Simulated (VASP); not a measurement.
Runs of VASP 6.6.1 on TiB. The structure is that of space group F-43m (No. 216), or close to it. The cells are those of the table. 

| task | cell | cutoff (eV) | gap on the mesh (eV) | pressure (GPa) |
| --- | --- | --- | --- | --- |
| electric field gradients | a = 2.956, b = 2.956, c = 2.942 Å, angles 60.2, 60.2, 59.7°, 2 atoms | 420 | none | 113.2 |
| single point | a = 2.956, b = 2.956, c = 2.942 Å, angles 60.2, 60.2, 59.7°, 2 atoms | 500 | none | (a) |
| single point | a = 3.001, b = 3.001, c = 2.971 Å, angles 60.3, 60.3, 59.3°, 2 atoms | 500 | none | 97.5 |
| single point | a = 2.986, b = 2.986, c = 3.001 Å, angles 59.8, 59.8, 60.3°, 2 atoms | 500 | none | 97.5 |

Alike in all rows: level LDA; potentials or basis VASP PAW LDA potentials, release 64 (Ti_sv, B); no spin polarisation; k mesh 13 × 13 × 13; smearing fermi-dirac 0.05 eV.

Question: Fill in the values left out.

Answer: (a) 114.0.

Caveats: the cell stands under pressure; an odd number of electrons without spin polarisation forces a metal; a magnetic or distorted state may lie lower.

A gap of «none» marks levels without a gap at the run's occupations.

Time and hardware: 4 timed runs behind this (inputs of 2 atoms) needed 26 to 42 s of wall time each, on one MPI rank of Intel Xeon (Emerald Rapids) or Intel Xeon 8481C. Launch command: `mpirun -np 1 vasp_std > vasp.out`. The hosts were shared with other jobs.
